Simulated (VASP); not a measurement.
A run of VASP 6.6.1:

Contents of INCAR:

```
PREC = Accurate ; ENCUT = 600
EDIFF = 1E-6 ; ISMEAR = 0
SIGMA = 0.1 ; LREAL = False
LASPH = True ; NELM = 100
ALGO = Fast ; ISIF = 3
LWAVE = False ; LCHARG = False
GGA = PE ; IBRION = 2
NSW = 90 ; EDIFFG = -0.0325
```

File KPOINTS:

```
regular mesh
0
Gamma
  4 4 4
```

The input POSCAR:

```
Hf8H
1.0
    0.0000000000      4.4860636557      4.4860636557
    4.8406492821      0.0000000000      4.4860636557
    4.8406492821      4.4860636557      0.0000000000
Hf H
8 1
Direct
   -0.0000000001      0.0000000001      0.0000000001
   -0.0183129166      0.0183129166      0.5183129166
   -0.0183129166      0.5183129166      0.0183129166
   -0.0000000001      0.5000000001      0.5000000001
    0.4999999999      0.0000000001      0.0000000001
    0.4816870834      0.0183129166      0.5183129166
    0.4816870834      0.5183129166      0.0183129166
    0.4999999999      0.5000000001      0.5000000001
    0.1158435416      0.1341564584      0.1341564584
```

Potentials or basis: VASP PAW PBE potentials, release 64 (Hf_pv, H).

Command:

```bash
$ cat potpaw_PBE.64/Hf_pv/POTCAR potpaw_PBE.64/H/POTCAR > POTCAR
$ mpirun -np 1 vasp_std > vasp.out
```

Hardware: 1 thread of AMD EPYC 9R45 96-Core Processor (Zen 5) (shared host).

Problem. Estimate the wall time of this run.

Solution. Wall time 33 min on 1 thread of AMD EPYC 9R45 96-Core Processor (Zen 5) (shared host), peak memory 0.44 GiB. Counts: scf iterations 174, k points 13, ion steps 15.
